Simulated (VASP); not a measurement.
# Cu12F in VASP: single point with PBE

Aim: the single point of Cu12F with PBE.

Everything below comes from runs of VASP 6.6.1. Logs are shortened: lines on timing, memory, paths and dates and some standing lists are left out, and cuts for length are marked.

## 1. The cell of the first run

The cell holds a slab with vacuum, 26 atoms: a = 5.105 Å, b = 7.658 Å, c = 20.415 Å, α = 90.00°, β = 90.00°, γ = 90.00°.

## 2. Single point, PBE

The input, INCAR:

```
PREC = Accurate
ENCUT = 520
EDIFF = 1E-7
ISMEAR = -1
SIGMA = 0.15
LREAL = Auto
LASPH = True
NELM = 60
ALGO = Normal
ISIF = 2
LWAVE = False
LCHARG = True
GGA = PE
LELF = True
LVHAR = True
NBANDS = 158
```

The input, KPOINTS:

```
regular mesh
0
Gamma
  2 2 1
```

The input, POSCAR:

```
Cu12F
1.0
    5.1053110000      0.0000000000      0.0000000000
    0.0000000000      7.6579660000      0.0000000000
    0.0000000000      0.0000000000     20.4150000000
Cu F
24 2
Direct
    0.2499945645      0.1666630539      0.0489835905
    0.7500032809      0.1666630539      0.0489835905
    0.2499945645      0.5000022199      0.0489835905
    0.7500032809      0.5000022199      0.0489835905
    0.2499945645      0.8333283277      0.0489835905
    0.7500032809      0.8333283277      0.0489835905
    0.0010773095     -0.0005876234      0.1396277247
    0.4973056490      0.0005484485      0.1385696792
    0.0015865831      0.3305055154      0.1381974039
    0.4935840344      0.3296175512      0.1366985060
   -0.0008618476      0.6685979018      0.1394366887
    0.4968159628      0.6676054712      0.1367229978
    0.2341874961      0.1579531693      0.2267695322
    0.7540382946      0.1603036629      0.2309968161
    0.2574377937      0.4975080850      0.2328337007
    0.7062645155      0.4731935347      0.2172373255
    0.2402008418      0.8337331349      0.2290129807
    0.7239911535      0.8524065006      0.2267401421
    0.0092256867     -0.0185819577      0.3279010531
    0.5174219553      0.0044528795      0.3185598824
   -0.0026051302      0.3156712892      0.3178594171
    0.4696873511      0.3019731349      0.3145775165
   -0.0504768466      0.6540770748      0.3047024247
    0.4138043696      0.7182063749      0.3300367377
    0.3629553616      1.0168888188      0.3920156747
    1.1299801325      0.3901297028      0.4105755572
```

Potentials or basis: VASP PAW PBE potentials, release 64 (Cu, F).

Command:

```console
$ cat potpaw_PBE.64/Cu/POTCAR potpaw_PBE.64/F/POTCAR > POTCAR
$ mpirun -np 1 vasp_std > vasp.out
```

OUTCAR:

```text
PREC = Accurate
   ENCUT = 520
   EDIFF = 1E-7
   ISMEAR = -1
   LREAL = Auto
   LASPH = True
   NELM = 60
   ISIF = 2
   GGA = PE

 ion  position               nearest neighbor table
   1  0.250  0.167  0.049-  10 2.51   9 2.55   2 2.55   5 2.55   3 2.55   2 2.55   8 2.56   7 2.58

   2  0.750  0.167  0.049-  10 2.55   1 2.55   6 2.55   4 2.55   1 2.55   9 2.56   8 2.57   7 2.59

   3  0.250  0.500  0.049-  12 2.54  10 2.54   5 2.55   4 2.55   1 2.55   4 2.55   9 2.57  11 2.59

   4  0.750  0.500  0.049-   6 2.55   3 2.55   2 2.55   3 2.55  12 2.55  10 2.57   9 2.58  11 2.59

   5  0.250  0.833  0.049-  12 2.53   3 2.55   6 2.55   1 2.55   6 2.55   8 2.56  11 2.58   7 2.58

   6  0.750  0.833  0.049-  12 2.55   4 2.55   5 2.55   2 2.55   5 2.55  11 2.57   8 2.58   7 2.59
[... 21 lines left out ...]
  17  0.240  0.834  0.229-  24 2.41  18 2.47  13 2.48   7 2.54  11 2.54  23 2.55  15 2.58  19 2.60
                             8 2.60  12 2.62  18 2.64  20 2.66
  18  0.724  0.852  0.227-  14 2.36   8 2.42  20 2.45  17 2.47  23 2.48   7 2.54  12 2.59  17 2.64
                            11 2.67  19 2.71
  19  0.009  0.981  0.328-  25 2.25  20 2.52  21 2.57  23 2.57  17 2.60  20 2.61  18 2.71  13 2.72
                            14 2.74
  20  0.517  0.004  0.319-  25 1.70  24 2.27  22 2.29  18 2.45  14 2.47  19 2.52  19 2.61  13 2.64
                            17 2.66
  21  0.997  0.316  0.318-  26 2.09  22 2.41  14 2.47  13 2.53  19 2.57  15 2.59  23 2.62  22 2.70

  22  0.470  0.302  0.315-  20 2.29  21 2.41  13 2.42  14 2.49  15 2.49  16 2.67  21 2.70
  23  0.950  0.654  0.305-  15 2.46  24 2.48  18 2.48  17 2.55  19 2.57  16 2.58  21 2.62
  24  0.414  0.718  0.330-  20 2.27  17 2.41  23 2.48  15 2.73
  25  0.363  0.017  0.392-  20 1.70  19 2.25
  26  0.130  0.390  0.411-  21 2.09

  LATTYP: Found a simple orthorhombic cell.
 ALAT       =     5.1053110000
 B/A-ratio  =     1.4999999021
 C/A-ratio  =     3.9987769599

  Lattice vectors:

 A1 = (   5.1053110000,   0.0000000000,   0.0000000000)
 A2 = (   0.0000000000,   7.6579660000,   0.0000000000)
 A3 = (   0.0000000000,   0.0000000000,  20.4150000000)

Analysis of symmetry for initial positions (statically):
=====================================================================
 Subroutine PRICEL returns:
 Original cell was already a primitive cell.

 Routine SETGRP: Setting up the symmetry group for a
 simple orthorhombic supercell.

 Subroutine GETGRP returns: Found  1 space group operations
 (whereof  1 operations were pure point group operations)
 out of a pool of  8 trial point group operations.

The static configuration has the point symmetry C_1 .

Analysis of symmetry for dynamics (positions and initial velocities):
=====================================================================
 Subroutine PRICEL returns:
 Original cell was already a primitive cell.

 Routine SETGRP: Setting up the symmetry group for a
 simple orthorhombic supercell.

 Subroutine GETGRP returns: Found  1 space group operations
 (whereof  1 operations were pure point group operations)
 out of a pool of  8 trial point group operations.

The dynamic configuration has the point symmetry C_1 .

 Subroutine INISYM returns: Found  1 space group operations
 (whereof  1 operations are pure point group operations),
 and found     1 'primitive' translations

----------------------------------------------------------------------------------------

                                     Primitive cell

  volume of cell :     798.1509

  direct lattice vectors                    reciprocal lattice vectors
     5.105311000  0.000000000  0.000000000     0.195874453  0.000000000  0.000000000
     0.000000000  7.657966000  0.000000000     0.000000000  0.130582977  0.000000000
     0.000000000  0.000000000 20.415000000     0.000000000  0.000000000  0.048983590

  length of vectors
     5.105311000  7.657966000 20.415000000     0.195874453  0.130582977  0.048983590

  position of ions in fractional coordinates (direct lattice)
     0.249994564  0.166663054  0.048983591
     0.750003281  0.166663054  0.048983591
     0.249994564  0.500002220  0.048983591
     0.750003281  0.500002220  0.048983591
     0.249994564  0.833328328  0.048983591
     0.750003281  0.833328328  0.048983591
[... 18 lines left out ...]
     0.362955362  0.016888819  0.392015675
     0.129980133  0.390129703  0.410575557

  ion indices of the primitive-cell ions
   primitive index   ion index
                 1           1
                 2           2
                 3           3
                 4           4
                 5           5
                 6           6
[... 18 lines left out ...]
                25          25
                26          26

----------------------------------------------------------------------------------------

 KPOINTS: regular mesh

Automatic generation of k-mesh.
 Grid dimensions read from file:
 generate k-points for:    2    2    1

 Generating k-lattice:

  Cartesian coordinates                     Fractional coordinates (reciprocal lattice)
     0.097937227  0.000000000  0.000000000     0.500000000  0.000000000  0.000000000
     0.000000000  0.065291489  0.000000000     0.000000000  0.500000000  0.000000000
     0.000000000  0.000000000  0.048983590     0.000000000  0.000000000  1.000000000

  Length of vectors
     0.097937227  0.065291489  0.048983590

  Shift w.r.t. Gamma in fractional coordinates (k-lattice)
     0.000000000  0.000000000  0.000000000

 Subroutine IBZKPT returns following result:
 ===========================================

 Found      4 irreducible k-points:

 Following reciprocal coordinates:
            Coordinates               Weight
  0.000000  0.000000  0.000000      1.000000
  0.500000  0.000000  0.000000      1.000000
  0.000000  0.500000  0.000000      1.000000
  0.500000  0.500000  0.000000      1.000000
   k-points           NKPTS =      4   k-points in BZ     NKDIM =      4   number of bands    NBANDS=    158
   number of dos      NEDOS =    301   number of ions     NIONS =     26
   total plane-waves  NPLWV = 384000
   dimension x,y,z NGX =    40 NGY =   60 NGZ =  160
   dimension x,y,z NGXF=    80 NGYF=  120 NGZF=  320
   ions per type =              24   2
   NGX,Y,Z   is equivalent  to a cutoff of  13.03, 13.03, 13.03 a.u.
   NGXF,Y,Z  is equivalent  to a cutoff of  26.05, 26.05, 26.06 a.u.
 SYSTEM =  unknown system
   PREC   = accura    normal or accurate (medium, high low for compatibility)
   ISTART =      0    job   : 0-new  1-cont  2-samecut
   ICHARG =      2    charge: 1-file 2-atom 10-const
   ISPIN  =      1    spin polarized calculation?
   LNONCOLLINEAR =      F non collinear calculations
   LSORBIT =      F    spin-orbit coupling
   LASPH  =      T    aspherical Exc in radial PAW
   ENCUT  =  520.0 eV  38.22 Ry    6.18 a.u.   9.49 14.24 37.96*2*pi/ulx,y,z
   NELM   =     60;   NELMIN=  2; NELMDL= -5     # of ELM steps
   EDIFF  = 0.1E-06   stopping-criterion for ELM
   LREAL  =      T    real-space projection
   EDIFFG = 0.1E-05   stopping-criterion for IOM
   NSW    =      0    number of steps for IOM
   IBRION =     -1    ionic relax: 0-MD 1-quasi-New 2-CG
   NFREE  =      0    steps in history (QN), initial steepest desc. (CG)
   ISIF   =      2    stress and relaxation
   ISYM   =      2    0-nonsym 1-usesym 2-fastsym
   POTIM  = 0.5000    time-step for ionic-motion
   TEBEG  =    0.0;   TEEND  =   0.0 temperature during run
   PSTRESS=    0.0 pullay stress
   NELECT =     278.0000    total number of electrons
   NUPDOWN=      -1.0000    fix difference up-down
   EMIN   =  10.00;   EMAX   =-10.00  energy-range for DOS
   EFERMI =   0.00;   METHOD = LEGACY
   ISMEAR =    -1;   SIGMA  =   0.15  broadening in eV -4-tet -1-fermi 0-gaus
   EFERMI_NEDOS =   21; number of points for ismear=-14 and -15
   IALGO  =     38    algorithm
   IMIX   =      4    mixing-type and parameters
     AMIX     =   0.40;   BMIX     =  1.00
     AMIX_MAG =   1.60;   BMIX_MAG =  1.00
  volume/ion in A,a.u.               =      30.70       207.16
  Fermi-wavevector in a.u.,A,eV,Ry     =   1.151847  2.176675 18.051547  1.326751
  Thomas-Fermi vector in A             =   2.288502
   LORBIT       =      0    0 simple, 1 ext, 2 COOP (PROOUT), +10 PAW based schemes
   GGA     = PE    functional components
   LHFCALC =     F    Hartree Fock is set to
   AEXX    =    0.0000 exact exchange contribution
   IVDW    =     0    specifies the selected vdW correction
   LEPSILON=     F    determine dielectric tensor
   LRPA    =     F    only Hartree local field effects (RPA)
 non-spin polarized calculation
  energy-cutoff  :      520.00
  volume of cell :      798.15
 maximum number of plane-waves:     21553
 NGX is ok and might be reduce to    40

 number of electron     277.9999961 magnetization

 Free energy of the ion-electron system (eV)
  ---------------------------------------------------
  ext. energy  EPLUGINS =         0.00000000
  ---------------------------------------------------
  free energy    TOTEN  =       -88.84208479 eV

  energy without entropy =      -88.06547200  energy(sigma->0) =      -88.45377840

 E-fermi :  -0.7028     XC(G=0):  -5.6519

 val. band max:       -0.7439709501   @ k =   0.0000   0.5000   0.0000
 cond. band min:      -0.7006785868   @ k =   0.0000   0.0000   0.0000
 fundamental gap:      0.0432923632
 Fermi energy:        -0.7027690106

 k-point     1 :       0.0000    0.0000    0.0000
  band No.  band energies     occupation
      1     -24.0744      2.00000
      2     -21.4610      2.00000
      3      -9.4297      2.00000
      4      -7.8304      2.00000
      5      -7.1155      2.00000
      6      -6.9765      2.00000
[... 605 lines left out ...]
    150       1.7751      0.00000
    151       1.8999      0.00000
 [bands above 151 left out]

------------------------ aborting loop because EDIFF is reached ----------------------------------------

  FORCE on cell =-STRESS in cart. coord.  units (eV):
  Direction    XX          YY          ZZ          XY          YZ          ZX
  --------------------------------------------------------------------------------------
  -------------------------------------------------------------------------------------
  Total       -3.6688514      0.4453881      4.6008264     -0.3608354      0.5611674     -1.8800427
  in kB       -7.3647106      0.8940548      9.2355211     -0.7243270      1.1264658     -3.7739251
  external PRESSURE =       0.9216218 kB  Pullay stress =       0.0000000 kB

 VOLUME and BASIS-vectors are now :
 -----------------------------------------------------------------------------
  energy-cutoff  :      520.00
  volume of cell :      798.15
      direct lattice vectors                 reciprocal lattice vectors
     5.105311000  0.000000000  0.000000000     0.195874453  0.000000000  0.000000000
     0.000000000  7.657966000  0.000000000     0.000000000  0.130582977  0.000000000
     0.000000000  0.000000000 20.415000000     0.000000000  0.000000000  0.048983590

 POSITION                                       TOTAL-FORCE (eV/Angst)
 -----------------------------------------------------------------------------------
      1.27630      1.27630      1.00000        -0.063377     -0.065565     -0.011158
      3.82900      1.27630      1.00000         0.030846     -0.060746      0.038313
      1.27630      3.82900      1.00000        -0.056090      0.030271      0.008156
      3.82900      3.82900      1.00000         0.011269      0.014174      0.096562
      1.27630      6.38160      1.00000        -0.064978      0.003303      0.019306
      3.82900      6.38160      1.00000         0.040634      0.021120      0.043280
[... 18 lines left out ...]
      1.85300      0.12933      8.00300        -2.093328      0.087043      3.544012
      0.66359      2.98760      8.38190        -0.178143     -0.215294     -1.806561
 -----------------------------------------------------------------------------------
    total drift:                               -0.004833      0.003578     -0.028244

  FREE ENERGIE OF THE ION-ELECTRON SYSTEM (eV)
  ---------------------------------------------------
  free  energy   TOTEN  =       -88.8420847913 eV

  energy  without entropy=      -88.0654720030  energy(sigma->0) =      -88.45377840
```

Wall time 76 min (1 thread of Intel Xeon 8259CL, shared host); peak memory 0.94 GiB.

Results:

```
Free energy            : -88.8421 eV
Largest force          : 4.117 eV/Å
Band gap on the k mesh : zero (bands 139 and 140 overlap by 0.62 eV)
```

Forces on the atoms (eV/Å):
```
Cu  -0.063 -0.066 -0.011
Cu   0.031 -0.061  0.038
Cu  -0.056  0.030  0.008
Cu   0.011  0.014  0.097
Cu  -0.065  0.003  0.019
Cu   0.041  0.021  0.043
Cu  -0.166 -0.059 -0.610
Cu  -0.063  0.063 -0.399
Cu  -0.021  0.031 -0.250
Cu  -0.409 -0.421 -0.824
Cu  -0.141 -0.161  0.029
Cu  -0.085  0.028 -0.125
Cu   0.304  0.151  0.036
Cu  -0.083  0.212 -0.008
Cu  -0.833  0.194 -0.110
Cu   1.498  1.018  1.555
Cu  -0.310 -0.166 -0.123
Cu   0.474 -1.036  0.433
Cu   0.043 -0.121 -0.310
Cu   2.251 -0.108 -3.203
Cu  -0.359  0.655  1.259
Cu   0.515  1.547  0.587
Cu  -0.460 -0.041  0.242
Cu   0.220 -1.602 -0.111
F   -2.093  0.087  3.544
F   -0.178 -0.215 -1.807
```

Caveat: the k points lie up to 0.62 Å⁻¹ apart, too coarse for converged energies and pressures of a metal; there is no dipole correction, which matters where the two faces differ. With open d or f shells a metallic result of PBE can be an artefact of self-interaction; +U or a hybrid may open a gap.

The gap in the log of VASP goes by the Fermi energy; the results here count the filled bands.